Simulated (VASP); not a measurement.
# ZrH (P6/mmm) in VASP: single point with PBE

Aim: the single point of ZrH with PBE.

Program: VASP 6.6.1. These are calculated values, not measurements. Logs are shortened: lines on timing, memory, paths and dates and some standing lists are left out, and cuts for length are marked.

## Step 1: The cell of the first run

It takes space group P6/mmm (No. 191, hexagonal). Conventional cell: a = 4.644 Å, b = 4.644 Å, c = 4.349 Å, α = 90.00°, β = 90.00°, γ = 120.00°. Zr (site symmetry mmm) has 2 H at 2.17 Å and 4 Zr at 2.32 Å within 2.9 Å. H (site symmetry mmm) has 2 Zr at 2.17 Å and 4 H at 2.32 Å within 2.9 Å.

## Step 2: Single point, PBE

INCAR

```
SYSTEM = ZrH
PREC = Accurate ; ENCUT = 520
EDIFF = 1E-7 ; ISMEAR = 0
SIGMA = 0.1 ; LREAL = .FALSE.
LASPH = .TRUE. ; NELM = 100
ALGO = Normal ; ISIF = 2
LWAVE = .FALSE. ; LCHARG = .FALSE.
GGA = PE ; NBANDS = 28
```

KPOINTS

```
Automatic mesh
0
G
  6 6 4
  0 0 0
```

POSCAR

```
ZrH
1.0
    4.6439792500      0.0000000000      0.0000000000
   -2.3219896300      4.0218040100      0.0000000000
    0.0000000000      0.0000000000      4.3492448800
Zr H
3 3
Direct
    0.5000000000      0.0000000000      0.0000000000
    0.0000000000      0.5000000000      0.0000000000
    0.5000000000      0.5000000000      0.0000000000
    0.5000000000      0.0000000000      0.5000000000
    0.0000000000      0.5000000000      0.5000000000
    0.5000000000      0.5000000000      0.5000000000
```

Potentials or basis: VASP PAW PBE potentials, release 64 (Zr_sv, H).

Run with:

```bash
cat potpaw_PBE.64/Zr_sv/POTCAR potpaw_PBE.64/H/POTCAR > POTCAR
mpirun -np 1 vasp_std > vasp.out
```

OUTCAR:

```text
SYSTEM = ZrH
   PREC = Accurate
   ENCUT = 520
   EDIFF = 1E-7
   ISMEAR = 0
   LREAL = .FALSE.
   LASPH = .TRUE.
   NELM = 100
   ISIF = 2
   GGA = PE

 ion  position               nearest neighbor table
   1  0.500  0.000  0.000-   4 2.17   4 2.17   2 2.32   2 2.32   3 2.32   3 2.32
   2  0.000  0.500  0.000-   5 2.17   5 2.17   3 2.32   3 2.32   1 2.32   1 2.32
   3  0.500  0.500  0.000-   6 2.17   6 2.17   2 2.32   2 2.32   1 2.32   1 2.32
   4  0.500  0.000  0.500-   1 2.17   1 2.17
   5  0.000  0.500  0.500-   2 2.17   2 2.17
   6  0.500  0.500  0.500-   3 2.17   3 2.17

  LATTYP: Found a hexagonal cell.
 ALAT       =     4.6439792500
 C/A-ratio  =     0.9365340898

  Lattice vectors:

 A1 = (   4.6439792500,   0.0000000000,   0.0000000000)
 A2 = (  -2.3219896300,   4.0218040100,   0.0000000000)
 A3 = (   0.0000000000,   0.0000000000,   4.3492448800)

Analysis of symmetry for initial positions (statically):
=====================================================================
 Subroutine PRICEL returns:
 Original cell was already a primitive cell.

 Routine SETGRP: Setting up the symmetry group for a
 hexagonal supercell.

 Subroutine GETGRP returns: Found 24 space group operations
 (whereof 24 operations were pure point group operations)
 out of a pool of 24 trial point group operations.

The static configuration has the point symmetry D_6h.

Analysis of symmetry for dynamics (positions and initial velocities):
=====================================================================
 Subroutine PRICEL returns:
 Original cell was already a primitive cell.

 Routine SETGRP: Setting up the symmetry group for a
 hexagonal supercell.

 Subroutine GETGRP returns: Found 24 space group operations
 (whereof 24 operations were pure point group operations)
 out of a pool of 24 trial point group operations.

The dynamic configuration has the point symmetry D_6h.

 Subroutine INISYM returns: Found 24 space group operations
 (whereof 24 operations are pure point group operations),
 and found     1 'primitive' translations

----------------------------------------------------------------------------------------

                                     Primitive cell

  volume of cell :      81.2316

  direct lattice vectors                    reciprocal lattice vectors
     4.643979250  0.000000000  0.000000000     0.215332573  0.124322319  0.000000000
    -2.321989630  4.021804010  0.000000000     0.000000000  0.248644637  0.000000000
     0.000000000  0.000000000  4.349244880     0.000000000  0.000000000  0.229924970

  length of vectors
     4.643979250  4.643979257  4.349244880     0.248644638  0.248644637  0.229924970

  position of ions in fractional coordinates (direct lattice)
     0.500000000  0.000000000  0.000000000
     1.000000000  0.500000000  0.000000000
     0.500000000  0.500000000  0.000000000
     0.500000000  0.000000000  0.500000000
     1.000000000  0.500000000  0.500000000
     0.500000000  0.500000000  0.500000000

  ion indices of the primitive-cell ions
   primitive index   ion index
                 1           1
                 2           2
                 3           3
                 4           4
                 5           5
                 6           6

----------------------------------------------------------------------------------------

 KPOINTS: Automatic mesh

Automatic generation of k-mesh.
 Grid dimensions read from file:
 generate k-points for:    6    6    4

 Generating k-lattice:

  Cartesian coordinates                     Fractional coordinates (reciprocal lattice)
     0.035888762  0.020720386  0.000000000     0.166666667  0.000000000  0.000000000
     0.000000000  0.041440773  0.000000000     0.000000000  0.166666667  0.000000000
     0.000000000  0.000000000  0.057481243     0.000000000  0.000000000  0.250000000

  Length of vectors
     0.041440773  0.041440773  0.057481243

  Shift w.r.t. Gamma in fractional coordinates (k-lattice)
     0.000000000  0.000000000  0.000000000

 Subroutine IBZKPT returns following result:
 ===========================================

 Found     21 irreducible k-points:

 Following reciprocal coordinates:
            Coordinates               Weight
  0.000000  0.000000  0.000000      1.000000
  0.166667  0.000000  0.000000      6.000000
  0.333333  0.000000  0.000000      6.000000
  0.500000  0.000000  0.000000      3.000000
  0.166667  0.166667  0.000000      6.000000
  0.333333  0.166667  0.000000     12.000000
[... 13 lines left out ...]
  0.333333  0.166667  0.500000     12.000000
  0.333333  0.333333  0.500000      2.000000
   k-points           NKPTS =     21   k-points in BZ     NKDIM =     21   number of bands    NBANDS=     28
   number of dos      NEDOS =    301   number of ions     NIONS =      6
   total plane-waves  NPLWV =  41472
   dimension x,y,z NGX =    36 NGY =   36 NGZ =   32
   dimension x,y,z NGXF=    72 NGYF=   72 NGZF=   64
   ions per type =               3   3
   NGX,Y,Z   is equivalent  to a cutoff of  12.89, 12.89, 12.23 a.u.
   NGXF,Y,Z  is equivalent  to a cutoff of  25.77, 25.77, 24.46 a.u.
 SYSTEM =  ZrH
   PREC   = accura    normal or accurate (medium, high low for compatibility)
   ISTART =      0    job   : 0-new  1-cont  2-samecut
   ICHARG =      2    charge: 1-file 2-atom 10-const
   ISPIN  =      1    spin polarized calculation?
   LNONCOLLINEAR =      F non collinear calculations
   LSORBIT =      F    spin-orbit coupling
   LASPH  =      T    aspherical Exc in radial PAW
   ENCUT  =  520.0 eV  38.22 Ry    6.18 a.u.   8.63  8.63  8.09*2*pi/ulx,y,z
   NELM   =    100;   NELMIN=  2; NELMDL= -5     # of ELM steps
   EDIFF  = 0.1E-06   stopping-criterion for ELM
   LREAL  =      F    real-space projection
   EDIFFG = 0.1E-05   stopping-criterion for IOM
   NSW    =      0    number of steps for IOM
   IBRION =     -1    ionic relax: 0-MD 1-quasi-New 2-CG
   NFREE  =      0    steps in history (QN), initial steepest desc. (CG)
   ISIF   =      2    stress and relaxation
   ISYM   =      2    0-nonsym 1-usesym 2-fastsym
   POTIM  = 0.5000    time-step for ionic-motion
   TEBEG  =    0.0;   TEEND  =   0.0 temperature during run
   PSTRESS=    0.0 pullay stress
   NELECT =      39.0000    total number of electrons
   NUPDOWN=      -1.0000    fix difference up-down
   EMIN   =  10.00;   EMAX   =-10.00  energy-range for DOS
   EFERMI =   0.00;   METHOD = LEGACY
   ISMEAR =     0;   SIGMA  =   0.10  broadening in eV -4-tet -1-fermi 0-gaus
   EFERMI_NEDOS =   21; number of points for ismear=-14 and -15
   IALGO  =     38    algorithm
   IMIX   =      4    mixing-type and parameters
     AMIX     =   0.40;   BMIX     =  1.00
     AMIX_MAG =   1.60;   BMIX_MAG =  1.00
  volume/ion in A,a.u.               =      13.54        91.36
  Fermi-wavevector in a.u.,A,eV,Ry     =   1.281902  2.422443 22.358069  1.643272
  Thomas-Fermi vector in A             =   2.414244
   LORBIT       =      0    0 simple, 1 ext, 2 COOP (PROOUT), +10 PAW based schemes
   GGA     = PE    functional components
   LHFCALC =     F    Hartree Fock is set to
   AEXX    =    0.0000 exact exchange contribution
   IVDW    =     0    specifies the selected vdW correction
   LEPSILON=     F    determine dielectric tensor
   LRPA    =     F    only Hartree local field effects (RPA)
 non-spin polarized calculation
 Gauss-broadening in eV      SIGMA  =   0.10
  energy-cutoff  :      520.00
  volume of cell :       81.23
 maximum number of plane-waves:      2206
 NGX is ok and might be reduce to    36
   NGX = 17   NGY = 17   NGZ = 17

 number of electron      39.0000001 magnetization

 Free energy of the ion-electron system (eV)
  ---------------------------------------------------
  ext. energy  EPLUGINS =         0.00000000
  ---------------------------------------------------
  free energy    TOTEN  =       -24.07705619 eV

  energy without entropy =      -24.06524743  energy(sigma->0) =      -24.07115181

 E-fermi :   6.6783     XC(G=0): -10.3506

 val. band max:        6.6505937181   @ k =   0.3333   0.3333   0.5000
 cond. band min:       6.7248555360   @ k =   0.1667   0.0000   0.0000
 fundamental gap:      0.0742618179
 Fermi energy:         6.6782568288

 k-point     1 :       0.0000    0.0000    0.0000
  band No.  band energies     occupation
      1     -42.6947      2.00000
      2     -40.8508      2.00000
      3     -40.8508      2.00000
      4     -24.3557      2.00000
      5     -21.6354      2.00000
      6     -21.6354      2.00000
[... 20 lines left out ...]
     27      13.4590      0.00000
     28      13.4591      0.00000

 k-point     2 :       0.1667    0.0000    0.0000
  band No.  band energies     occupation
      1     -42.6028      2.00000
      2     -40.9833      2.00000
      3     -40.8541      2.00000
      4     -24.0288      2.00000
      5     -21.5882      2.00000
      6     -21.4001      2.00000
[... 20 lines left out ...]
     27      12.9334      0.00000
     28      12.9578      0.00000

 k-point     3 :       0.3333    0.0000    0.0000
  band No.  band energies     occupation
      1     -42.3574      2.00000
      2     -41.3084      2.00000
      3     -40.8607      2.00000
      4     -23.2791      2.00000
      5     -21.3118      2.00000
      6     -20.7320      2.00000
[... 20 lines left out ...]
     27      11.9576      0.00000
     28      13.0912      0.00000

 k-point     4 :       0.5000    0.0000    0.0000
  band No.  band energies     occupation
      1     -42.1502      2.00000
      2     -41.5547      2.00000
      3     -40.8640      2.00000
      4     -22.8720      2.00000
      5     -20.4127      2.00000
      6     -20.2687      2.00000
[... 20 lines left out ...]
     27      10.5571      0.00000
     28      12.3638      0.00000

 k-point     5 :       0.1667    0.1667    0.0000
  band No.  band energies     occupation
      1     -42.4309      2.00000
      2     -41.2141      2.00000
      3     -40.8602      2.00000
      4     -23.4572      2.00000
      5     -21.5192      2.00000
      6     -20.8888      2.00000
[... 20 lines left out ...]
     27      13.0593      0.00000
     28      13.4394      0.00000

 k-point     6 :       0.3333    0.1667    0.0000
  band No.  band energies     occupation
      1     -42.1520      2.00000
      2     -41.5502      2.00000
      3     -40.8668      2.00000
      4     -22.7023      2.00000
      5     -21.2266      2.00000
      6     -20.0871      2.00000
[... 370 lines left out ...]
      5     -20.4113      2.00000
      6     -20.2666      2.00000
[... 20 lines left out ...]
     27      10.0239      0.00000
     28      10.8564      0.00000

 k-point    19 :       0.1667    0.1667    0.5000
  band No.  band energies     occupation
      1     -42.4297      2.00000
      2     -41.2131      2.00000
      3     -40.8593      2.00000
      4     -23.4552      2.00000
      5     -21.5172      2.00000
      6     -20.8870      2.00000
[... 20 lines left out ...]
     27      10.9889      0.00000
     28      11.5201      0.00000

 k-point    20 :       0.3333    0.1667    0.5000
  band No.  band energies     occupation
      1     -42.1509      2.00000
      2     -41.5492      2.00000
      3     -40.8658      2.00000
      4     -22.7004      2.00000
      5     -21.2247      2.00000
      6     -20.0853      2.00000
[... 20 lines left out ...]
     27      10.7292      0.00000
     28      10.7885      0.00000

 k-point    21 :       0.3333    0.3333    0.5000
  band No.  band energies     occupation
      1     -41.8584      2.00000
      2     -41.8584      2.00000
      3     -40.8703      2.00000
      4     -21.7741      2.00000
      5     -21.7741      2.00000
      6     -20.7656      2.00000
[... 20 lines left out ...]
     27      10.2655      0.00000
     28      10.2655      0.00000

------------------------ aborting loop because EDIFF is reached ----------------------------------------

  FORCE on cell =-STRESS in cart. coord.  units (eV):
  Direction    XX          YY          ZZ          XY          YZ          ZX
  --------------------------------------------------------------------------------------
  -------------------------------------------------------------------------------------
  Total       31.0072050     31.0072051    -12.1692766     -0.0000000      0.0000000      0.0000000
  in kB      611.5728094    611.5728109   -240.0215921     -0.0000008      0.0000000      0.0000000
  external PRESSURE =     327.7080094 kB  Pullay stress =       0.0000000 kB

 VOLUME and BASIS-vectors are now :
 -----------------------------------------------------------------------------
  energy-cutoff  :      520.00
  volume of cell :       81.23
      direct lattice vectors                 reciprocal lattice vectors
     4.643979250  0.000000000  0.000000000     0.215332573  0.124322319  0.000000000
    -2.321989630  4.021804010  0.000000000     0.000000000  0.248644637  0.000000000
     0.000000000  0.000000000  4.349244880     0.000000000  0.000000000  0.229924970

 POSITION                                       TOTAL-FORCE (eV/Angst)
 -----------------------------------------------------------------------------------
      2.32199      0.00000      0.00000         0.000000      0.000000      0.000000
     -1.16099      2.01090      0.00000        -0.000000      0.000000      0.000000
      1.16099      2.01090      0.00000        -0.000000      0.000000      0.000000
      2.32199      0.00000      2.17462        -0.000000      0.000000      0.000000
     -1.16099      2.01090      2.17462        -0.000000      0.000000      0.000000
      1.16099      2.01090      2.17462        -0.000000      0.000000      0.000000
 -----------------------------------------------------------------------------------
    total drift:                                0.000000      0.000000     -0.000000

  FREE ENERGIE OF THE ION-ELECTRON SYSTEM (eV)
  ---------------------------------------------------
  free  energy   TOTEN  =       -24.0770561874 eV

  energy  without entropy=      -24.0652474295  energy(sigma->0) =      -24.07115181
```

Run time: 35 s. Hardware: 1 thread of Intel Xeon Platinum 8375C at 2.90GHz (Ice Lake), shared host; peak memory 0.2 GiB.

Results:

* Free energy: -24.0771 eV
* Pressure: 32.8 GPa

Stress tensor (GPa, compression positive):
```
 61.16   0.00   0.00
  0.00  61.16   0.00
  0.00   0.00 -24.00
```

Caveat: the k points lie up to 0.36 Å⁻¹ apart.
